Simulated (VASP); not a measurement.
**WS2: single point with r2SCAN+rVV10**

System: WS2, a slab with vacuum.

```
S W
1.0
     3.17419    0.00000    0.00000
    -1.58709    2.74893    0.00000
     0.00000    0.00000   21.34000
S W
2 1
Direct
  0.66667 0.33333 0.35243
  0.66667 0.33333 0.49879
  0.33333 0.66667 0.42561
```

| Item | Value |
| --- | --- |
| Program | VASP 6.6.1 |
| Task | single point |
| Functional | r2SCAN |
| Dispersion | rVV10 |
| Potentials or basis | VASP PAW PBE potentials, release 64 (S, W_sv) |
| Cutoff | 440 eV |
| k mesh | 12 × 12 × 1 |
| Occupations | gaussian, width 0.04 eV |
| Spin | no spin polarisation |

* Largest force: 0.024 eV/Å
* Band gap on the k mesh: 1.96 eV

Forces in eV/Å, atoms in the order of the input:
```
S    0.000  0.000 -0.024
S    0.000  0.000  0.024
W    0.000  0.000  0.000
```

Levels at points of the mesh, in eV from the valence-band top:
| k point | band 10 | band 11 | band 12 | band 13 | band 14 | band 15 | band 16 | band 17 |
| --- | --- | --- | --- | --- | --- | --- | --- | --- |
| (0.00, 0.00, 0.00) | -2.24 | -1.74 | -1.74 | -0.02 | 3.11 | 3.11 | 3.26 | 3.26 |
| (0.50, 0.00, 0.00) | -3.61 | -2.27 | -1.39 | -0.98 | 3.05 | 3.51 | 4.43 | 5.04 |

Run time: 11 min on 1 thread of AMD EPYC 7R43 64-Core Processor (Zen 3), with other jobs on the host, peak memory 0.58 GiB.

Caveat: the PAW data sets were made with another functional, which shifts forces and pressure a little; spin-orbit coupling is left out, which moves the levels of the heavy elements.
